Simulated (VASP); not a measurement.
A run of VASP 6.6.1 is set up as follows.

The input INCAR:

```
SYSTEM = CsZn4As3
  PREC = Accurate
  ENCUT = 400
  EDIFF = 1E-6
  ISMEAR = -1
  SIGMA = 0.05
  LREAL = .FALSE.
  LASPH = .TRUE.
  NELM = 120
  ALGO = Normal
  ISIF = 2
  LWAVE = .FALSE.
  LCHARG = .TRUE.
  GGA = PE
  LELF = .TRUE.
  LVHAR = .TRUE.
  NBANDS = 46
  GGA_COMPAT = .FALSE.
```

KPOINTS

```
Automatic mesh
0
G
  4 3 2
  0 0 0
```

The input POSCAR:

```
CsZn4As3
1.0
    4.2527460000     -0.0463510000      0.0840860000
   -0.0463510000      4.3476070000      0.1090320000
    0.2127040000      0.2758090000     10.0939490000
Cs Zn As
1 4 3
Direct
    0.9815944890      0.9791170309      0.5178323724
    0.9784411854      0.5338424305      0.1597868076
    0.5227593441      0.9782541425      0.1430078805
    0.5179087125      0.0281720532      0.8422624755
    0.5050110095      0.4755766194      0.2572161375
    0.0260403746      0.5072825809      0.8285831774
    0.5048031949      0.4813821028      0.6963657202
    0.9877637945      0.0005158945      0.9971245788
```

Potentials or basis: VASP PAW PBE potentials, release 64 (Cs_sv, Zn, As).

Launch:

```sh
$ cat potpaw_PBE.64/Cs_sv/POTCAR potpaw_PBE.64/Zn/POTCAR potpaw_PBE.64/As/POTCAR > POTCAR
$ mpirun -np 1 vasp_std > vasp.out
```

(1) Predict the largest force.

(2) Estimate the pressure.

(3) Predict the band gap on the k mesh.

Results:

(1) 2.034 eV/Å.

(2) 6.9 GPa.

(3) zero (bands 36 and 37 overlap by 0.06 eV).

Caveat: the k points lie up to 0.48 Å⁻¹ apart; semilocal functionals underestimate gaps, and a narrow one can read as zero; spin-orbit coupling is left out, which moves the levels of the heavy elements; forces of over 1 eV/Å act on the atoms, so gaps and moduli don't describe the material at rest.

Cost: the PBE single point behind this (8 atoms in its input) needed 84 s (wall time) on one MPI rank of Intel Xeon (Emerald Rapids). The host was shared with other jobs, which can slow a run.
